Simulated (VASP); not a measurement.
# AlGa3Sb2 (P-62m) in VASP: single point with PBE

Aim: the single point of AlGa3Sb2 with PBE.

Program: VASP 6.6.1. These are calculated values, not measurements. Logs are shortened: lines on timing, memory, paths and dates and some standing lists are left out, and cuts for length are marked.

### Step 1. The cell of the first run

The structure is hexagonal, space group P-62m (No. 189). The conventional cell has a = 5.225 Å, b = 5.225 Å, c = 9.206 Å, α = 90.00°, β = 90.00°, γ = 120.00°. Al (site symmetry -62m) has 2 Sb at 2.70 Å within 3.6 Å. Within 3.8 Å of Ga (site symmetry m2m) lie 4 Sb at 2.77 to 3.73 Å and 6 Ga at 2.81 to 3.50 Å. Sb (site symmetry 3m) has 1 Al at 2.70 Å and 6 Ga at 2.77 to 3.73 Å and 1 Sb at 3.80 Å within 3.9 Å.

The cell was generated, and may not be a known phase.

### Step 2. Single point, PBE

File INCAR:

```
PREC = Accurate ; ENCUT = 500
EDIFF = 1E-6 ; ISMEAR = 0
SIGMA = 0.2 ; LREAL = False
LASPH = True ; NELM = 120
ALGO = Normal ; ISIF = 2
LWAVE = False ; LCHARG = False
GGA = PE ; NBANDS = 35
GGA_COMPAT = False
```

File KPOINTS:

```
Automatic mesh
0
Gamma
  5 5 2
```

File POSCAR:

```
AlGa3Sb2
1.0
    5.2248148412     -0.0000000038      0.0000000000
   -2.6124074173      4.5248223844      0.0000000000
    0.0000000000      0.0000000000      9.2063510910
Al Ga Sb
1 3 2
Direct
    0.0000000000      0.0000000000      0.5000000000
    0.3865629805      0.0000000000      0.0000000000
    0.0000000000      0.3865629805      0.0000000000
    0.6134370195      0.6134370195      0.0000000000
    0.0000000000      0.0000000000      0.7935014650
    0.0000000000      0.0000000000      0.2064985350
```

Potentials or basis: VASP PAW PBE potentials, release 64 (Al, Ga_d, Sb).

Run with:

```
> cat potpaw_PBE.64/Al/POTCAR potpaw_PBE.64/Ga_d/POTCAR potpaw_PBE.64/Sb/POTCAR > POTCAR
> mpirun -np 1 vasp_std > vasp.out
```

OUTCAR:

```text
PREC = Accurate
   ENCUT = 500
   EDIFF = 1E-6
   ISMEAR = 0
   LREAL = False
   LASPH = True
   NELM = 120
   ISIF = 2
   GGA = PE

 ion  position               nearest neighbor table
   1  0.000  0.000  0.500-   5 2.70   6 2.70
   2  0.387  0.000  0.000-   5 2.77   6 2.77   4 2.81   3 2.81   4 2.81   3 2.81
   3  0.000  0.387  0.000-   5 2.77   6 2.77   2 2.81   2 2.81   4 2.81   4 2.81
   4  0.613  0.613  0.000-   5 2.77   6 2.77   2 2.81   2 2.81   3 2.81   3 2.81
   5  0.000  0.000  0.794-   1 2.70   3 2.77   4 2.77   2 2.77
   6  0.000  0.000  0.206-   1 2.70   3 2.77   4 2.77   2 2.77

  LATTYP: Found a hexagonal cell.
 ALAT       =     5.2248148412
 C/A-ratio  =     1.7620435117

  Lattice vectors:

 A1 = (   5.2248148412,  -0.0000000038,   0.0000000000)
 A2 = (  -2.6124074173,   4.5248223844,   0.0000000000)
 A3 = (   0.0000000000,   0.0000000000,   9.2063510910)

Analysis of symmetry for initial positions (statically):
=====================================================================
 Subroutine PRICEL returns:
 Original cell was already a primitive cell.

 Routine SETGRP: Setting up the symmetry group for a
 hexagonal supercell.

 Subroutine GETGRP returns: Found 12 space group operations
 (whereof 12 operations were pure point group operations)
 out of a pool of 24 trial point group operations.

The static configuration has the point symmetry D_3h.

Analysis of symmetry for dynamics (positions and initial velocities):
=====================================================================
 Subroutine PRICEL returns:
 Original cell was already a primitive cell.

 Routine SETGRP: Setting up the symmetry group for a
 hexagonal supercell.

 Subroutine GETGRP returns: Found 12 space group operations
 (whereof 12 operations were pure point group operations)
 out of a pool of 24 trial point group operations.

The dynamic configuration has the point symmetry D_3h.

 Subroutine INISYM returns: Found 12 space group operations
 (whereof 12 operations are pure point group operations),
 and found     1 'primitive' translations

----------------------------------------------------------------------------------------

                                     Primitive cell

  volume of cell :     217.6507

  direct lattice vectors                    reciprocal lattice vectors
     5.224814841 -0.000000004  0.000000000     0.191394342  0.110501575  0.000000000
    -2.612407417  4.524822384  0.000000000     0.000000000  0.221003150  0.000000000
     0.000000000  0.000000000  9.206351091     0.000000000  0.000000000  0.108620667

  length of vectors
     5.224814841  5.224814841  9.206351091     0.221003150  0.221003150  0.108620667

  position of ions in fractional coordinates (direct lattice)
     0.000000000  0.000000000  0.500000000
     0.386562981  1.000000000  0.000000000
     0.000000000  0.386562981  0.000000000
     0.613437019  0.613437019  0.000000000
     0.000000000  0.000000000  0.793501465
     0.000000000  0.000000000  0.206498535

  ion indices of the primitive-cell ions
   primitive index   ion index
                 1           1
                 2           2
                 3           3
                 4           4
                 5           5
                 6           6

----------------------------------------------------------------------------------------

 KPOINTS: Automatic mesh

Automatic generation of k-mesh.
 Grid dimensions read from file:
 generate k-points for:    5    5    2

 Generating k-lattice:

  Cartesian coordinates                     Fractional coordinates (reciprocal lattice)
     0.038278868  0.022100315  0.000000000     0.200000000  0.000000000  0.000000000
     0.000000000  0.044200630  0.000000000     0.000000000  0.200000000  0.000000000
     0.000000000  0.000000000  0.054310334     0.000000000  0.000000000  0.500000000

  Length of vectors
     0.044200630  0.044200630  0.054310334

  Shift w.r.t. Gamma in fractional coordinates (k-lattice)
     0.000000000  0.000000000  0.000000000

 Subroutine IBZKPT returns following result:
 ===========================================

 Found     10 irreducible k-points:

 Following reciprocal coordinates:
            Coordinates               Weight
  0.000000  0.000000  0.000000      1.000000
  0.200000  0.000000  0.000000      6.000000
  0.400000  0.000000  0.000000      6.000000
  0.200000  0.200000  0.000000      6.000000
  0.400000  0.200000  0.000000      6.000000
  0.000000  0.000000  0.500000      1.000000
  0.200000  0.000000  0.500000      6.000000
  0.400000  0.000000  0.500000      6.000000
  0.200000  0.200000  0.500000      6.000000
  0.400000  0.200000  0.500000      6.000000
   k-points           NKPTS =     10   k-points in BZ     NKDIM =     10   number of bands    NBANDS=     35
   number of dos      NEDOS =    301   number of ions     NIONS =      6
   total plane-waves  NPLWV = 112000
   dimension x,y,z NGX =    40 NGY =   40 NGZ =   70
   dimension x,y,z NGXF=    80 NGYF=   80 NGZF=  140
   ions per type =               1   3   2
   NGX,Y,Z   is equivalent  to a cutoff of  12.73, 12.73, 12.64 a.u.
   NGXF,Y,Z  is equivalent  to a cutoff of  25.45, 25.45, 25.28 a.u.
 SYSTEM =  unknown system
   PREC   = accura    normal or accurate (medium, high low for compatibility)
   ISTART =      0    job   : 0-new  1-cont  2-samecut
   ICHARG =      2    charge: 1-file 2-atom 10-const
   ISPIN  =      1    spin polarized calculation?
   LNONCOLLINEAR =      F non collinear calculations
   LSORBIT =      F    spin-orbit coupling
   LASPH  =      T    aspherical Exc in radial PAW
   ENCUT  =  500.0 eV  36.75 Ry    6.06 a.u.   9.53  9.53 16.79*2*pi/ulx,y,z
   NELM   =    120;   NELMIN=  2; NELMDL= -5     # of ELM steps
   EDIFF  = 0.1E-05   stopping-criterion for ELM
   LREAL  =      F    real-space projection
   EDIFFG = 0.1E-04   stopping-criterion for IOM
   NSW    =      0    number of steps for IOM
   IBRION =     -1    ionic relax: 0-MD 1-quasi-New 2-CG
   NFREE  =      0    steps in history (QN), initial steepest desc. (CG)
   ISIF   =      2    stress and relaxation
   ISYM   =      2    0-nonsym 1-usesym 2-fastsym
   POTIM  = 0.5000    time-step for ionic-motion
   TEBEG  =    0.0;   TEEND  =   0.0 temperature during run
   PSTRESS=    0.0 pullay stress
   NELECT =      52.0000    total number of electrons
   NUPDOWN=      -1.0000    fix difference up-down
   EMIN   =  10.00;   EMAX   =-10.00  energy-range for DOS
   EFERMI =   0.00;   METHOD = LEGACY
   ISMEAR =     0;   SIGMA  =   0.20  broadening in eV -4-tet -1-fermi 0-gaus
   EFERMI_NEDOS =   21; number of points for ismear=-14 and -15
   IALGO  =     38    algorithm
   IMIX   =      4    mixing-type and parameters
     AMIX     =   0.40;   BMIX     =  1.00
     AMIX_MAG =   1.60;   BMIX_MAG =  1.00
  volume/ion in A,a.u.               =      36.28       244.80
  Fermi-wavevector in a.u.,A,eV,Ry     =   1.015834  1.919647 14.040098  1.031918
  Thomas-Fermi vector in A             =   2.149142
   LORBIT       =      0    0 simple, 1 ext, 2 COOP (PROOUT), +10 PAW based schemes
   GGA     = PE    functional components
   LHFCALC =     F    Hartree Fock is set to
   AEXX    =    0.0000 exact exchange contribution
   IVDW    =     0    specifies the selected vdW correction
   LEPSILON=     F    determine dielectric tensor
   LRPA    =     F    only Hartree local field effects (RPA)
 non-spin polarized calculation
 Gauss-broadening in eV      SIGMA  =   0.20
  energy-cutoff  :      500.00
  volume of cell :      217.65
 maximum number of plane-waves:      5565
 NGX is ok and might be reduce to    40

 number of electron      52.0000017 magnetization

 Free energy of the ion-electron system (eV)
  ---------------------------------------------------
  ext. energy  EPLUGINS =         0.00000000
  ---------------------------------------------------
  free energy    TOTEN  =       -18.71158418 eV

  energy without entropy =      -18.68643493  energy(sigma->0) =      -18.69900955

 E-fermi :   2.5486     XC(G=0):  -7.6508

 val. band max:        2.2156062228   @ k =   0.4000   0.0000   0.5000
 cond. band min:       2.6027427737   @ k =   0.4000   0.2000   0.0000
 fundamental gap:      0.3871365509
 Fermi energy:         2.5485624830

 k-point     1 :       0.0000    0.0000    0.0000
  band No.  band energies     occupation
      1     -12.5413      2.00000
      2     -12.4693      2.00000
      3     -12.4693      2.00000
      4     -12.4575      2.00000
      5     -12.4432      2.00000
      6     -12.4432      2.00000
[... 27 lines left out ...]
     34       6.2413      0.00000
     35       6.8484      0.00000

 k-point     2 :       0.2000    0.0000    0.0000
  band No.  band energies     occupation
      1     -12.5550      2.00000
      2     -12.4884      2.00000
      3     -12.4702      2.00000
      4     -12.4669      2.00000
      5     -12.4590      2.00000
      6     -12.4402      2.00000
[... 27 lines left out ...]
     34       6.4869      0.00000
     35       6.6897      0.00000

 k-point     3 :       0.4000    0.0000    0.0000
  band No.  band energies     occupation
      1     -12.5746      2.00000
      2     -12.5410      2.00000
      3     -12.4883      2.00000
      4     -12.4650      2.00000
      5     -12.4489      2.00000
      6     -12.4424      2.00000
[... 27 lines left out ...]
     34       6.4646      0.00000
     35       7.3498      0.00000
[... 191 lines left out ...]
 k-point     9 :       0.2000    0.2000    0.5000
  band No.  band energies     occupation
      1     -12.5766      2.00000
      2     -12.5280      2.00000
      3     -12.4746      2.00000
      4     -12.4696      2.00000
      5     -12.4634      2.00000
      6     -12.4232      2.00000
[... 27 lines left out ...]
     34       6.1562      0.00000
     35       6.2617      0.00000

 k-point    10 :       0.4000    0.2000    0.5000
  band No.  band energies     occupation
      1     -12.5741      2.00000
      2     -12.5735      2.00000
      3     -12.4803      2.00000
      4     -12.4712      2.00000
      5     -12.4409      2.00000
      6     -12.4279      2.00000
[... 27 lines left out ...]
     34       7.2240      0.00000
     35       8.0194      0.00000

------------------------ aborting loop because EDIFF is reached ----------------------------------------

  FORCE on cell =-STRESS in cart. coord.  units (eV):
  Direction    XX          YY          ZZ          XY          YZ          ZX
  --------------------------------------------------------------------------------------
  -------------------------------------------------------------------------------------
  Total        0.2683376      0.2683376      0.6335675      0.0000000      0.0000000     -0.0000000
  in kB        1.9752961      1.9752961      4.6638384      0.0000000      0.0000000     -0.0000000
  external PRESSURE =       2.8714769 kB  Pullay stress =       0.0000000 kB

 VOLUME and BASIS-vectors are now :
 -----------------------------------------------------------------------------
  energy-cutoff  :      500.00
  volume of cell :      217.65
      direct lattice vectors                 reciprocal lattice vectors
     5.224814841 -0.000000004  0.000000000     0.191394342  0.110501575  0.000000000
    -2.612407417  4.524822384  0.000000000     0.000000000  0.221003150  0.000000000
     0.000000000  0.000000000  9.206351091     0.000000000  0.000000000  0.108620667

 POSITION                                       TOTAL-FORCE (eV/Angst)
 -----------------------------------------------------------------------------------
      0.00000      0.00000      4.60318         0.000000      0.000000     -0.000000
      2.01972     -0.00000      0.00000         0.063302     -0.000000     -0.000000
     -1.00986      1.74913      0.00000        -0.031651      0.054821     -0.000000
      1.60255      2.77569      0.00000        -0.031651     -0.054821     -0.000000
      0.00000      0.00000      7.30525         0.000000      0.000000     -0.019488
      0.00000      0.00000      1.90110        -0.000000      0.000000      0.019488
 -----------------------------------------------------------------------------------
    total drift:                                0.000004      0.000006     -0.000000

  FREE ENERGIE OF THE ION-ELECTRON SYSTEM (eV)
  ---------------------------------------------------
  free  energy   TOTEN  =       -18.7115841762 eV

  energy  without entropy=      -18.6864349251  energy(sigma->0) =      -18.69900955
```

Run time: 68 s. Hardware: 1 thread of Intel Xeon 8481C, shared host; peak memory 0.35 GiB.

Results:

```yaml
Free_energy: -18.7116 eV
Pressure: 0.3 GPa
Largest_force: 0.063 eV/Å
Band_gap_on_the_k_mesh: zero (bands 26 and 27 overlap by 1.47 eV)
```

Forces in eV/Å, atoms in the order of the input:
```
Al   0.000  0.000  0.000
Ga   0.063  0.000  0.000
Ga  -0.032  0.055  0.000
Ga  -0.032 -0.055  0.000
Sb   0.000  0.000 -0.019
Sb   0.000  0.000  0.019
```

Caveat: spin-orbit coupling is left out, which moves the levels of the heavy elements.

The gap in the log of VASP goes by the Fermi energy; the results here count the filled bands.